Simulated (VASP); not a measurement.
# FePt (P4/mmm) in VASP: further runs

Runs on FePt. Level: PBEsol. Tasks: single point.

Program: VASP 6.6.1. These are calculated values, not measurements. Logs are shortened: lines on timing, memory, paths and dates and some standing lists are left out, and cuts for length are marked.

## Step 1: The cell of the first run

The structure is tetragonal, space group P4/mmm (No. 123). Conventional cell: a = 2.724 Å, b = 2.724 Å, c = 3.720 Å, α = 90.00°, β = 90.00°, γ = 90.00°. Within 3.5 Å of Pt (site symmetry 4/mmm) lie 8 Fe at 2.68 Å and 4 Pt at 2.72 Å. Within 3.5 Å of Fe (site symmetry 4/mmm) lie 8 Pt at 2.68 Å and 4 Fe at 2.72 Å.

## Step 2: Single point, PBEsol

The input, INCAR:

```
  ALGO = Normal
  EDIFF = 1E-7
  ENCUT = 520
  GGA = PS
  ISIF = 2
  ISMEAR = -1
  LASPH = T
  LCHARG = T
  LELF = T
  LREAL = F
  LVHAR = T
  LWAVE = F
  NBANDS = 16
  NELM = 100
  PREC = Accurate
  SIGMA = 0.05
```

The input, KPOINTS:

```
k-points
0
Gamma
  10 10 7
```

The input, POSCAR:

```
FePt
1.0
    2.7235000000      0.0000000000      0.0000000000
    0.0000000000      2.7235000000      0.0000000000
    0.0000000000      0.0000000000      3.7200000000
Pt Fe
1 1
Direct
    0.5000000000      0.5000000000      0.5000000000
    0.0000000000      0.0000000000      0.0000000000
```

Potentials or basis: VASP PAW PBE potentials, release 64 (Pt, Fe).

Command:

```console
$ cat potpaw_PBE.64/Pt/POTCAR potpaw_PBE.64/Fe/POTCAR > POTCAR
$ mpirun -np 1 vasp_std > vasp.out
```

OUTCAR:

```text
EDIFF = 1E-7
   ENCUT = 520
   GGA = PS
   ISIF = 2
   ISMEAR = -1
   LASPH = T
   LREAL = F
   NELM = 100
   PREC = Accurate

 ion  position               nearest neighbor table
   1  0.500  0.500  0.500-   2 2.68   2 2.68   2 2.68   2 2.68   2 2.68   2 2.68   2 2.68   2 2.68

   2  0.000  0.000  0.000-   1 2.68   1 2.68   1 2.68   1 2.68   1 2.68   1 2.68   1 2.68   1 2.68

  LATTYP: Found a simple tetragonal cell.
 ALAT       =     2.7235000000
 C/A-ratio  =     1.3658894804

  Lattice vectors:

 A1 = (   2.7235000000,   0.0000000000,   0.0000000000)
 A2 = (   0.0000000000,   2.7235000000,   0.0000000000)
 A3 = (   0.0000000000,   0.0000000000,   3.7200000000)

Analysis of symmetry for initial positions (statically):
=====================================================================
 Subroutine PRICEL returns:
 Original cell was already a primitive cell.

 Routine SETGRP: Setting up the symmetry group for a
 simple tetragonal supercell.

 Subroutine GETGRP returns: Found 16 space group operations
 (whereof 16 operations were pure point group operations)
 out of a pool of 16 trial point group operations.

The static configuration has the point symmetry D_4h.

Analysis of symmetry for dynamics (positions and initial velocities):
=====================================================================
 Subroutine PRICEL returns:
 Original cell was already a primitive cell.

 Routine SETGRP: Setting up the symmetry group for a
 simple tetragonal supercell.

 Subroutine GETGRP returns: Found 16 space group operations
 (whereof 16 operations were pure point group operations)
 out of a pool of 16 trial point group operations.

The dynamic configuration has the point symmetry D_4h.

 Subroutine INISYM returns: Found 16 space group operations
 (whereof 16 operations are pure point group operations),
 and found     1 'primitive' translations

----------------------------------------------------------------------------------------

                                     Primitive cell

  volume of cell :      27.5929

  direct lattice vectors                    reciprocal lattice vectors
     2.723500000  0.000000000  0.000000000     0.367174592  0.000000000  0.000000000
     0.000000000  2.723500000  0.000000000     0.000000000  0.367174592  0.000000000
     0.000000000  0.000000000  3.720000000     0.000000000  0.000000000  0.268817204

  length of vectors
     2.723500000  2.723500000  3.720000000     0.367174592  0.367174592  0.268817204

  position of ions in fractional coordinates (direct lattice)
     0.500000000  0.500000000  0.500000000
     0.000000000  0.000000000  0.000000000

  ion indices of the primitive-cell ions
   primitive index   ion index
                 1           1
                 2           2

----------------------------------------------------------------------------------------

 KPOINTS: k-points

Automatic generation of k-mesh.
 Grid dimensions read from file:
 generate k-points for:   10   10    7

 Generating k-lattice:

  Cartesian coordinates                     Fractional coordinates (reciprocal lattice)
     0.036717459  0.000000000  0.000000000     0.100000000  0.000000000  0.000000000
     0.000000000  0.036717459  0.000000000     0.000000000  0.100000000  0.000000000
     0.000000000  0.000000000  0.038402458     0.000000000  0.000000000  0.142857143

  Length of vectors
     0.036717459  0.036717459  0.038402458

  Shift w.r.t. Gamma in fractional coordinates (k-lattice)
     0.000000000  0.000000000  0.000000000

 Subroutine IBZKPT returns following result:
 ===========================================

 Found     84 irreducible k-points:

 Following reciprocal coordinates:
            Coordinates               Weight
  0.000000  0.000000  0.000000      1.000000
  0.100000  0.000000  0.000000      4.000000
  0.200000  0.000000  0.000000      4.000000
  0.300000  0.000000  0.000000      4.000000
  0.400000  0.000000  0.000000      4.000000
  0.500000  0.000000  0.000000      2.000000
[... 16 lines left out ...]
  0.100000  0.000000  0.142857      8.000000
  0.200000  0.000000  0.142857      8.000000
 [... further k-points ...]
   k-points           NKPTS =     84   k-points in BZ     NKDIM =     84   number of bands    NBANDS=     16
   number of dos      NEDOS =    301   number of ions     NIONS =      2
   total plane-waves  NPLWV =  11200
   dimension x,y,z NGX =    20 NGY =   20 NGZ =   28
   dimension x,y,z NGXF=    40 NGYF=   40 NGZF=   56
   ions per type =               1   1
   NGX,Y,Z   is equivalent  to a cutoff of  12.21, 12.21, 12.51 a.u.
   NGXF,Y,Z  is equivalent  to a cutoff of  24.42, 24.42, 25.03 a.u.
 SYSTEM =  unknown system
   PREC   = accura    normal or accurate (medium, high low for compatibility)
   ISTART =      0    job   : 0-new  1-cont  2-samecut
   ICHARG =      2    charge: 1-file 2-atom 10-const
   ISPIN  =      1    spin polarized calculation?
[... 114 lines left out ...]
      6       6.4298      2.00000
[... 8 lines left out ...]
     15      21.9746      0.00000
     16      23.3780      0.00000

 k-point     6 :       0.5000    0.0000    0.0000
  band No.  band energies     occupation
      1       2.1722      2.00000
      2       3.5188      2.00000
      3       3.8781      2.00000
      4       4.6813      2.00000
      5       5.5511      2.00000
      6       6.3863      2.00000
[... 8 lines left out ...]
     15      21.0967      0.00000
     16      22.0171      0.00000

 k-point     7 :       0.1000    0.1000    0.0000
  band No.  band energies     occupation
      1      -0.5867      2.00000
      2       2.5449      2.00000
      3       2.6271      2.00000
      4       5.2167      2.00000
      5       5.4897      2.00000
      6       6.7428      2.00000
[... 8 lines left out ...]
     15      19.7940      0.00000
     16      26.1205      0.00000

 k-point     8 :       0.2000    0.1000    0.0000
  band No.  band energies     occupation
      1       0.1330      2.00000
      2       2.8447      2.00000
      3       3.1960      2.00000
      4       4.7296      2.00000
      5       5.5126      2.00000
      6       6.2843      2.00000
[... 8 lines left out ...]
     15      20.5974      0.00000
     16      26.2481      0.00000

 k-point     9 :       0.3000    0.1000    0.0000
  band No.  band energies     occupation
      1       1.1206      2.00000
      2       3.2282      2.00000
      3       3.9433      2.00000
      4       4.1030      2.00000
      5       5.5379      2.00000
      6       5.8448      2.00000
[... 8 lines left out ...]
     15      21.7945      0.00000
     16      24.5565      0.00000
[... 172 lines left out ...]
 k-point    19 :       0.4000    0.4000    0.0000
  band No.  band energies     occupation
      1       1.9439      2.00000
      2       3.2208      2.00000
      3       3.2632      2.00000
      4       3.2814      2.00000
      5       7.0482      2.00000
      6       8.1132      1.98602
[... 8 lines left out ...]
     15      20.0864      0.00000
     16      20.9024      0.00000

 k-point    20 :       0.5000    0.4000    0.0000
  band No.  band energies     occupation
      1       1.7880      2.00000
      2       3.0649      2.00000
      3       3.1982      2.00000
      4       3.2731      2.00000
      5       7.5749      2.00000
      6       8.4067      0.57224
[... 8 lines left out ...]
     15      19.9928      0.00000
     16      20.6936      0.00000

 k-point    21 :       0.5000    0.5000    0.0000
  band No.  band energies     occupation
      1       1.6047      2.00000
      2       3.0211      2.00000
      3       3.0211      2.00000
      4       3.2455      2.00000
      5       8.6755      0.00370
      6       8.7888      0.00038
[... 8 lines left out ...]
     15      19.7439      0.00000
     16      20.8707      0.00000

 k-point    22 :       0.0000    0.0000    0.1429
  band No.  band energies     occupation
      1      -0.8687      2.00000
      2       2.2688      2.00000
      3       2.4385      2.00000
      4       5.5821      2.00000
      5       5.5821      2.00000
      6       6.6298      2.00000
[... 8 lines left out ...]
     15      20.8062      0.00000
     16      25.2326      0.00000

 k-point    23 :       0.1000    0.0000    0.1429
  band No.  band energies     occupation
      1      -0.6110      2.00000
      2       2.4058      2.00000
      3       2.6157      2.00000
      4       5.3351      2.00000
      5       5.6323      2.00000
      6       6.7264      2.00000
[... 8 lines left out ...]
     15      21.2655      0.00000
     16      25.3089      0.00000

 k-point    24 :       0.2000    0.0000    0.1429
  band No.  band energies     occupation
      1       0.0883      2.00000
      2       2.6838      2.00000
      3       3.2268      2.00000
      4       4.7459      2.00000
      5       5.7553      2.00000
      6       6.5846      2.00000
[... 8 lines left out ...]
     15      22.5116      0.00000
     16      24.1870      0.00000

 [... further k-points ...]

------------------------ aborting loop because EDIFF is reached ----------------------------------------

  FORCE on cell =-STRESS in cart. coord.  units (eV):
  Direction    XX          YY          ZZ          XY          YZ          ZX
  --------------------------------------------------------------------------------------
  -------------------------------------------------------------------------------------
  Total       -4.1259434     -4.1259434     -3.4450959      0.0000000      0.0000000     -0.0000000
  in kB     -239.5720499   -239.5720499   -200.0387783      0.0000000      0.0000000     -0.0000000
  external PRESSURE =    -226.3942927 kB  Pullay stress =       0.0000000 kB

 VOLUME and BASIS-vectors are now :
 -----------------------------------------------------------------------------
  energy-cutoff  :      520.00
  volume of cell :       27.59
      direct lattice vectors                 reciprocal lattice vectors
     2.723500000  0.000000000  0.000000000     0.367174592  0.000000000  0.000000000
     0.000000000  2.723500000  0.000000000     0.000000000  0.367174592  0.000000000
     0.000000000  0.000000000  3.720000000     0.000000000  0.000000000  0.268817204

 POSITION                                       TOTAL-FORCE (eV/Angst)
 -----------------------------------------------------------------------------------
      1.36175      1.36175      1.86000         0.000000      0.000000      0.000000
      0.00000      0.00000      0.00000         0.000000      0.000000      0.000000
 -----------------------------------------------------------------------------------
    total drift:                               -0.000000      0.000000      0.000000

  FREE ENERGIE OF THE ION-ELECTRON SYSTEM (eV)
  ---------------------------------------------------
  free  energy   TOTEN  =       -15.5886931058 eV

  energy  without entropy=      -15.5530304537  energy(sigma->0) =      -15.57086178
```

It took 41 s on 1 thread of Intel Xeon Platinum 8375C at 2.90GHz (Ice Lake), shared host; peak memory 0.16 GiB.

Results:

| Item | Value |
| --- | --- |
| Free energy | -15.5887 eV |
| Pressure | -22.6 GPa |
| Band gap on the k mesh | zero (bands 9 and 10 overlap by 1.29 eV) |

Caveat: the cell stands under tension; the PAW data sets were made with another functional, which shifts forces and pressure a little; spin-orbit coupling is left out, which moves the levels of the heavy elements; the run has no spin polarisation. Spin polarisation is off, so any magnetic state and its effect on volume and gap are missing.

## Step 3: Single point, PBEsol, collinear spin, ferromagnetic start

The input, INCAR:

```
SYSTEM = FePt
  ALGO = Fast
  EDIFF = 1E-6
  ENCUT = 520
  GGA = PS
  ISIF = 2
  ISMEAR = -1
  ISPIN = 2
  LASPH = .TRUE.
  LCHARG = .FALSE.
  LMAXMIX = 4
  LORBIT = 11
  LREAL = .FALSE.
  LWAVE = .FALSE.
  MAGMOM = 0 3
  NBANDS = 20
  NELM = 150
  PREC = Accurate
  SIGMA = 0.05
```

The input, KPOINTS:

```
k-points
0
G
  10 10 7
  0 0 0
```

POSCAR is that of step 2.

Potentials or basis: VASP PAW PBE potentials, release 64 (Pt, Fe).

Command:

```console
$ cat potpaw_PBE.64/Pt/POTCAR potpaw_PBE.64/Fe/POTCAR > POTCAR
$ mpirun -np 1 vasp_std > vasp.out
```

Run time: 1.7 min. Hardware: 1 thread of Intel Xeon Platinum 8375C at 2.90GHz (Ice Lake), shared host; peak memory 0.19 GiB.

The run converged. Its results:

* Free energy: -16.2807 eV
* Pressure: -6.3 GPa
* Net moment: 3.27 μB per cell
* Site moments: Pt +0.34; Fe +2.90 μB
* Valence electrons inside the program's atomic spheres: Pt 9.42; Fe 6.99

Stress tensor (GPa, compression positive):
```
-6.66  0.00  0.00
 0.00 -6.66  0.00
 0.00  0.00 -5.70
```

Levels at points of the mesh, in eV from the Fermi level:
Spin up:
```
           k point  band 7  band 8  band 9  band 10  band 11  band 12  band 13  band 14  band 15  band 16
(0.00, 0.00, 0.00)   -2.11   -1.91   -0.52    -0.39    -0.39     2.19     9.72    11.58    11.58    17.15
(0.50, 0.00, 0.00)   -2.69   -2.51   -2.15    -1.64     0.12     2.00    10.39    10.49    12.47    13.23
(0.50, 0.50, 0.00)   -0.52   -0.47   -0.47     0.54     1.52     1.52     7.53     9.99    10.82    12.28
```
Spin down:
```tsv
k point	band 6	band 7	band 8	band 9	band 10	band 11
(0.00, 0.00, 0.00)	-0.78	-0.78	0.55	1.62	1.67	1.67
(0.50, 0.00, 0.00)	-1.39	-1.20	-0.92	0.46	0.68	2.33
(0.50, 0.50, 0.00)	1.20	1.61	1.72	1.72	1.74	1.74
```

Caveat: the cell stands under tension; the PAW data sets were made with another functional, which shifts forces and pressure a little; spin-orbit coupling is left out, which moves the levels of the heavy elements.

## Step 4: Single point, PBEsol, collinear spin, ferromagnetic start

The input, INCAR:

```
ALGO     = Normal         # electronic algorithm
EDIFF    = 1E-6           # SCF threshold, eV
ENCUT    = 520            # plane-wave cutoff, eV
GGA      = PS             # functional
ISIF     = 2              # what is computed and relaxed
ISMEAR   = -1             # smearing method
ISPIN    = 2              # spin polarisation
LASPH    = T              # aspherical terms in the spheres
LCHARG   = F              # write CHGCAR
LMAXMIX  = 4              # l up to which the mixer works
LORBIT   = 11             # projections on sites
LREAL    = F              # projectors in reciprocal space
LWAVE    = F              # write WAVECAR
MAGMOM   = 0 -1.84        # initial moments
NBANDS   = 20             # bands
NELM     = 150            # most SCF steps
PREC     = Accurate       # precision mode
SIGMA    = 0.05           # smearing width, eV
```

The input, KPOINTS:

```
k-points
0
Gamma
  10 10 7
```

POSCAR is that of step 3.

Command:

```console
$ cat potpaw_PBE.64/Pt/POTCAR potpaw_PBE.64/Fe/POTCAR > POTCAR
$ mpirun -np 1 vasp_std > vasp.out
```

It took 93 s on 1 thread of Intel Xeon Platinum 8375C at 2.90GHz (Ice Lake), shared host; peak memory 0.19 GiB.

The run converged. Its results:

```
Free energy                                           : -16.2807 eV
Pressure                                              : -6.5 GPa
Net moment                                            : -3.27 μB per cell
Site moments                                          : Pt -0.34; Fe -2.91 μB
Valence electrons inside the program's atomic spheres : Pt 9.42; Fe 6.99
```

Stress tensor (GPa, compression positive):
```
-6.79  0.00  0.00
 0.00 -6.79  0.00
 0.00  0.00 -5.79
```

Levels at points of the mesh, in eV from the Fermi level:
Spin up:
```
           k point  band 5  band 6  band 7  band 8  band 9  band 10  band 11  band 12
(0.00, 0.00, 0.00)   -2.39   -0.78   -0.78    0.55    1.62     1.67     1.67     2.43
(0.50, 0.00, 0.00)   -2.47   -1.39   -1.20   -0.92    0.46     0.69     2.33     2.56
(0.50, 0.50, 0.00)    0.91    1.20    1.61    1.72    1.72     1.74     1.74     1.76
```
Spin down:
| k point | band 8 | band 9 | band 10 | band 11 | band 12 | band 13 | band 14 | band 15 |
| --- | --- | --- | --- | --- | --- | --- | --- | --- |
| (0.00, 0.00, 0.00) | -1.91 | -0.52 | -0.39 | -0.39 | 2.19 | 9.71 | 11.58 | 11.58 |
| (0.50, 0.00, 0.00) | -2.51 | -2.15 | -1.64 | 0.12 | 2.00 | 10.39 | 10.49 | 12.47 |
| (0.50, 0.50, 0.00) | -0.47 | -0.47 | 0.54 | 1.52 | 1.52 | 7.53 | 9.99 | 10.82 |

Caveat: the cell stands under tension; the PAW data sets were made with another functional, which shifts forces and pressure a little; spin-orbit coupling is left out, which moves the levels of the heavy elements.

## Step 5: Single point, PBEsol, collinear spin, ferromagnetic start

The input, INCAR:

```
SYSTEM = FePt
PREC = Accurate
ENCUT = 520
EDIFF = 1E-6
ISMEAR = -1
SIGMA = 0.05
LREAL = .FALSE.
LASPH = .TRUE.
NELM = 150
ALGO = Normal
ISIF = 2
LWAVE = .FALSE.
LCHARG = .FALSE.
ISPIN = 2
MAGMOM = 0 4.5
LORBIT = 11
LMAXMIX = 4
GGA = PS
NBANDS = 20
```

The input, KPOINTS:

```
Automatic mesh
0
G
  10 10 7
  0 0 0
```

POSCAR is that of step 4.

Command:

```console
$ cat potpaw_PBE.64/Pt/POTCAR potpaw_PBE.64/Fe/POTCAR > POTCAR
$ mpirun -np 1 vasp_std > vasp.out
```

Wall time 1.7 min (1 thread of Intel Xeon Platinum 8375C at 2.90GHz (Ice Lake), shared host); peak memory 0.19 GiB.

Results (log left out):

```
Free energy                                           : -16.2807 eV
Pressure                                              : -6.3 GPa
Net moment                                            : 3.27 μB per cell
Site moments                                          : Pt +0.34; Fe +2.90 μB
Valence electrons inside the program's atomic spheres : Pt 9.42; Fe 6.99
```

Stress tensor (GPa, compression positive):
```
-6.62  0.00  0.00
 0.00 -6.62  0.00
 0.00  0.00 -5.67
```

Levels at points of the mesh, in eV from the Fermi level:
Spin up:
```tsv
k point	band 9	band 10	band 11	band 12	band 13	band 14
(0.00, 0.00, 0.00)	-0.51	-0.39	-0.39	2.19	9.72	11.58
(0.50, 0.00, 0.00)	-2.15	-1.64	0.12	2.00	10.39	10.49
(0.50, 0.50, 0.00)	-0.47	0.54	1.52	1.52	7.53	9.99
```
Spin down:
```tsv
k point	band 4	band 5	band 6	band 7	band 8	band 9	band 10	band 11	band 12	band 13
(0.00, 0.00, 0.00)	-2.38	-2.38	-0.78	-0.77	0.55	1.62	1.67	1.67	2.43	10.56
(0.50, 0.00, 0.00)	-3.52	-2.47	-1.39	-1.20	-0.92	0.46	0.68	2.33	2.56	11.21
(0.50, 0.50, 0.00)	-4.80	0.91	1.20	1.61	1.72	1.72	1.74	1.74	1.76	8.36
```

Caveat: the cell stands under tension; the PAW data sets were made with another functional, which shifts forces and pressure a little; spin-orbit coupling is left out, which moves the levels of the heavy elements.
